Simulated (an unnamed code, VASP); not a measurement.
**Two plane-wave programs on In2O3**

File INCAR:

```
SYSTEM = In2O3
ALGO     = Normal         ! electronic algorithm
EDIFF    = 1E-7           ! SCF threshold, eV
ENCUT    = 520            ! plane-wave cutoff, eV
ISIF     = 2              ! what is computed and relaxed
ISMEAR   = 0              ! smearing method
LASPH    = .True.         ! aspherical terms in the spheres
LCHARG   = .False.        ! write CHGCAR
LREAL    = .False.        ! projectors in reciprocal space
LWAVE    = .False.        ! write WAVECAR
NBANDS   = 55             ! bands
NELM     = 60             ! most SCF steps
PREC     = Accurate       ! precision mode
SIGMA    = 0.05           ! smearing width, eV
```

The input KPOINTS:

```
k-points
0
Gamma
  6 6 6
  0 0 0
```

The input POSCAR:

```
In2O3
1.0
    2.5124212236      1.4505470698      5.1739735545
   -2.5124212236      1.4505470698      5.1739735545
    0.0000000000     -2.9010941396      5.1739735545
In O
4 6
Direct
    0.3576778379      0.3576778379      0.3576778379
    0.1423221621      0.1423221621      0.1423221621
    0.6423221621      0.6423221621      0.6423221621
    0.8576778379      0.8576778379      0.8576778379
    0.5455327428      0.9544672572      0.2500000000
    0.2500000000      0.5455327428      0.9544672572
    0.9544672572      0.2500000000      0.5455327428
    0.4544672572      0.0455327428      0.7500000000
    0.7500000000      0.4544672572      0.0455327428
    0.0455327428      0.7500000000      0.4544672572
```

Input for the unnamed code:

```yaml
crystal:
  lattice:
    - [2.5124212236, 1.4505470698, 5.1739735545]
    - [-2.5124212236, 1.4505470698, 5.1739735545]
    - [0.0, -2.9010941396, 5.1739735545]
  atoms:
    - { symbol: In, position: [0.3576778379, 0.3576778379, 0.3576778379] }
    - { symbol: In, position: [0.1423221621, 0.1423221621, 0.1423221621] }
    - { symbol: In, position: [0.6423221621, 0.6423221621, 0.6423221621] }
    - { symbol: In, position: [0.8576778379, 0.8576778379, 0.8576778379] }
    - { symbol: O, position: [0.5455327428, 0.9544672572, 0.25] }
    - { symbol: O, position: [0.25, 0.5455327428, 0.9544672572] }
    - { symbol: O, position: [0.9544672572, 0.25, 0.5455327428] }
    - { symbol: O, position: [0.4544672572, 0.0455327428, 0.75] }
    - { symbol: O, position: [0.75, 0.4544672572, 0.0455327428] }
    - { symbol: O, position: [0.0455327428, 0.75, 0.4544672572] }
basis:
  ecutwfc: 420
kpoints:
  mp_grid: { grid: [6, 6, 6] }
hamiltonian:
  xc: lda
scf:
  occupations: { method: gaussian, width: 0.05 }
output:
  forces: true
  stress: true
  eigenvalues: true
```

Change from the starting cell: strain -0.080 along x and y, +0.080 along z, atoms carried along.

Alike in both runs: task single point; functional LDA; k mesh 6 × 6 × 6; occupations gaussian, width 0.05 eV; no spin polarisation.

|  | VASP | unnamed code |
| --- | --- | --- |
| version | VASP 6.6.1 | unnamed code |
| potentials or method | VASP PAW LDA potentials, release 64 (In_d, O) | scalar-relativistic, plane waves, PAW |
| plane-wave cutoff (eV) | 520 | 420 |
| valence electrons in the cell | 88 | 88 |

The unnamed code gave:

```
gap on the k mesh at the Fermi level (eV)                     : 1.32
least direct gap on the mesh (eV)                             : 1.32
pressure (GPa)                                                : 25.2
traceless stress, the component that is largest in VASP (GPa) : -23.79
rms of the force components (eV/Å)                            : 0.623
```

What did VASP give for the same quantities?

gap on the k mesh at the Fermi level (eV): 1.33; least direct gap on the mesh (eV): 1.33; pressure (GPa): 26.3; traceless stress, the component that is largest in VASP (GPa): -24.04; rms of the force components (eV/Å): 0.645.

LDA's correlation is that of Perdew and Zunger in VASP and of Perdew and Wang (1992) in the unnamed code. Atom by atom the forces differ by 0.023 eV/Å (rms over components).

How long it took:

- unnamed code: 5.4 s of wall time on 2 threads of an Arm Neoverse V2, started by `dft run input.yaml --threads 2 --pin off --max-ram 5120MiB --backend cpu --events-out ev --progress --plain --runs-dir out`.

Each time is that of a single run on a host shared with other jobs, which can slow it. A time includes anything else that the run computed. The unnamed code was a development build. These times show the scale of the cost.
